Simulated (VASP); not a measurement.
A run of VASP 6.6.1:

File INCAR:

```
  ALGO = Normal
  EDIFF = 1E-6
  ENCUT = 500
  GGA = PE
  GGA_COMPAT = F
  ISIF = 2
  ISMEAR = 0
  LASPH = T
  LCHARG = F
  LREAL = F
  LWAVE = F
  NBANDS = 15
  NELM = 120
  PREC = Accurate
  SIGMA = 0.02
```

File KPOINTS:

```
k-points
0
Gamma
  6 6 6
```

File POSCAR:

```
CsCl
1.0
    4.1230000000      0.0000000000      0.0000000000
    0.0000000000      4.1230000000      0.0000000000
    0.0000000000      0.0000000000      4.1230000000
Cs Cl
1 1
Direct
    0.0000000000      0.0000000000      0.0000000000
    0.5000000000      0.5000000000      0.5000000000
```

Potentials or basis: VASP PAW PBE potentials, release 64 (Cs_sv, Cl).

Run with:

```bash
$ cat potpaw_PBE.64/Cs_sv/POTCAR potpaw_PBE.64/Cl/POTCAR > POTCAR
$ mpirun -np 1 vasp_std > vasp.out
```

Hardware: 1 thread of Intel(R) Xeon(R) Platinum 8488C (Sapphire Rapids), on a shared host.

Question: How long does it take, and how much memory?

Answer: Run time: 13 s on 1 thread of Intel(R) Xeon(R) Platinum 8488C (Sapphire Rapids) (shared host), peak memory 0.17 GiB. Counts: scf iterations 12, k points 20.
